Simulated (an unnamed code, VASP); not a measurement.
**Cu2O in VASP and in the unnamed code**

Contents of INCAR:

```
ALGO     = Normal         # electronic algorithm
EDIFF    = 1E-6           # SCF threshold, eV
ENCUT    = 600            # plane-wave cutoff, eV
GGA      = PE             # functional
GGA_COMPAT= F            
ISIF     = 2              # what is computed and relaxed
ISMEAR   = 0              # smearing method
LASPH    = T              # aspherical terms in the spheres
LCHARG   = F              # write CHGCAR
LREAL    = F              # projectors in reciprocal space
LWAVE    = F              # write WAVECAR
NBANDS   = 37             # bands
NELM     = 120            # most SCF steps
PREC     = Accurate       # precision mode
SIGMA    = 0.1            # smearing width, eV
```

KPOINTS

```
k-points
0
Gamma
  4 4 4
```

Contents of POSCAR:

```
Cu2O
1.0
    4.2716919928     -0.0650299451      0.0703198068
    0.0065746938      4.2435078384      0.0864384766
   -0.0019334449     -0.0617989126      4.2427372934
Cu O
4 2
Direct
    0.2738102212      0.2434375018      0.2504622558
    0.2557396660      0.7388884080      0.7500290926
    0.7499874594      0.7252855732      0.2643332113
    0.7584577256      0.2411911412      0.7475838273
    0.0071168926     -0.0036810763     -0.0034190011
    0.4795318111      0.5078109903      0.5017448015
```

Input for the unnamed code:

```yaml
crystal:
  lattice:
    - [4.2716919928, -0.0650299451, 0.0703198068]
    - [0.0065746938, 4.2435078384, 0.0864384766]
    - [-0.0019334449, -0.0617989126, 4.2427372934]
  atoms:
    - { symbol: Cu, position: [0.2738102212, 0.2434375018, 0.2504622558] }
    - { symbol: Cu, position: [0.255739666, 0.738888408, 0.7500290926] }
    - { symbol: Cu, position: [0.7499874594, 0.7252855732, 0.2643332113] }
    - { symbol: Cu, position: [0.7584577256, 0.2411911412, 0.7475838273] }
    - { symbol: O, position: [0.0071168926, -0.0036810763, -0.0034190011] }
    - { symbol: O, position: [0.4795318111, 0.5078109903, 0.5017448015] }
basis:
  ecutwfc: 420
kpoints:
  mp_grid: { grid: [4, 4, 4] }
hamiltonian:
  xc: pbe
  pseudopotentials: { kind: paw }
scf:
  occupations: { method: gaussian, width: 0.1 }
output:
  forces: true
  stress: true
  eigenvalues: true
```

Alike in both runs: task single point; functional PBE; k mesh 4 × 4 × 4; occupations gaussian, width 0.1 eV; no spin polarisation.

|  | VASP | unnamed code |
| --- | --- | --- |
| version | VASP 6.6.1 | unnamed code |
| potentials or method | VASP PAW PBE potentials, release 64 (Cu, O) | scalar-relativistic, plane waves, PAW |
| plane-wave cutoff (eV) | 600 | 420 |
| valence electrons in the cell | 56 | 88 |

|  | VASP | unnamed code | unnamed code less VASP |
| --- | --- | --- | --- |
| gap on the k mesh at the Fermi level (eV) | 0.52 | 0.52 | -0.005 |
| least direct gap on the mesh (eV) | 0.52 | 0.52 | -0.005 |
| pressure (GPa) | 6.3 | 5.5 | -0.76 |
| traceless stress, the component that is largest in VASP (GPa) | 3.95 | 3.81 | -0.141 |
| rms of the force components (eV/Å) | 1.071 | 1.040 | -0.0311 |

Atom by atom the forces differ by 0.033 eV/Å (rms over components). VASP's potentials hold 56 valence electrons a cell and the unnamed code's 88, so a difference there can come from the potentials and not from the codes.

Run times:

- unnamed code: 2.3 s of wall time on 2 threads of an AMD EPYC 9R45 (Zen 5), started by `dft run input.yaml --threads 2 --pin off --max-ram 5120MiB --backend cpu --events-out ev --progress --plain --runs-dir out`.

Each time is that of a single run on a shared host, so it is rough. A time includes anything else that the run computed. The unnamed code was a development build.
